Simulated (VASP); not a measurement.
Input of a VASP 6.6.1 run:

File INCAR:

```
SYSTEM = Si4N5
ALGO = Normal ; EDIFF = 1E-6
ENCUT = 520 ; GGA_COMPAT = .FALSE.
ISIF = 2 ; ISMEAR = -1
LASPH = .TRUE. ; LCHARG = .TRUE.
LELF = .TRUE. ; LREAL = .FALSE.
LVHAR = .TRUE. ; LWAVE = .FALSE.
NBANDS = 80 ; NELECT = 120.0
NELM = 120 ; PREC = Accurate
SIGMA = 0.01
```

The input KPOINTS:

```
Automatic mesh
0
Gamma
  1 1 1
  0.25 0.25 0.25
```

Contents of POSCAR:

```
Si4N5
1.0
    7.6639217100      0.0000000000      0.0000000000
   -3.8319608600      6.6371509000      0.0000000000
    0.0000000000      0.0000000000      5.8525451500
Si N
12 15
Direct
    0.1958946000      0.8739157500      0.3756529600
    0.4123381500      0.2358585900      0.1192866200
    0.8269962500      0.5830272200      0.1189329800
    0.1221575800      0.3148822800      0.3743274100
    0.6828057800      0.8006623500      0.3740900300
    0.7601059800      0.1687725000      0.1181214800
    0.2315992400      0.8197313600      0.8739623300
    0.4123224900      0.2369521600      0.6331212000
    0.8278857500      0.5832967200      0.6327333800
    0.1772957000      0.4050948600      0.8731015100
    0.5920899100      0.7652344000      0.8731215100
    0.7592534000      0.1681860200      0.6323591700
    0.3272674600      0.2910358300      0.3755617600
    0.6662552700      0.3290032600      0.1308252800
    0.9666263600      0.6676088200      0.3755158600
    0.2990188200      0.9707596400      0.1214603200
    0.6751281000      0.6966270000      0.1201110700
    0.0259094700      0.3213208300      0.1190823200
    0.7069101600      0.0298272500      0.3746909500
    0.3341011100      0.6638211800      0.8662543300
    0.6661882400      0.3292189300      0.6262914100
    0.9729321300      0.6587873800      0.8763759300
    0.2975548600      0.9731370900      0.6296676800
    0.6788215300      0.6986699400      0.6282160600
    0.3370155400      0.3068279900      0.8764321400
    0.0240503900      0.3192792500      0.6288819600
    0.6900229100      0.0226620400      0.8751398800
```

Potentials or basis: VASP PAW LDA potentials, release 64 (Si, N).

Command:

```bash
$ cat potpaw_LDA.64/Si/POTCAR potpaw_LDA.64/N/POTCAR > POTCAR
$ mpirun -np 1 vasp_std > vasp.out
```

Question: Predict the largest force.

Answer: 0.253 eV/Å.

Forces in eV/Å, atoms in the order of the input:
```
Si  -0.068 -0.098 -0.033
Si   0.020  0.061 -0.007
Si  -0.035 -0.052 -0.008
Si  -0.080  0.016 -0.023
Si  -0.015 -0.037  0.004
Si   0.022  0.120 -0.031
Si  -0.055 -0.090  0.081
Si   0.019  0.102 -0.045
Si  -0.013 -0.066  0.010
Si   0.005  0.077  0.040
Si   0.050 -0.104  0.020
Si   0.016  0.112 -0.050
N    0.081 -0.157  0.019
N    0.019  0.003 -0.114
N   -0.050  0.183  0.003
N   -0.080  0.059 -0.061
N    0.134  0.053 -0.019
N   -0.102 -0.174  0.153
N    0.080  0.077  0.028
N   -0.057 -0.074  0.168
N    0.017  0.008 -0.054
N    0.077  0.054 -0.073
N   -0.037 -0.110  0.001
N    0.007  0.033  0.076
N    0.055 -0.021 -0.039
N    0.016 -0.101 -0.081
N   -0.027  0.124  0.034
```

Caveat: the cell carries a net charge on a neutralising background, which shifts energy and pressure.

Time and hardware: the LDA single point behind this (27 atoms in its input) took 4.7 min on one MPI rank of Intel Xeon (Emerald Rapids). The host was shared, so the time is rough.
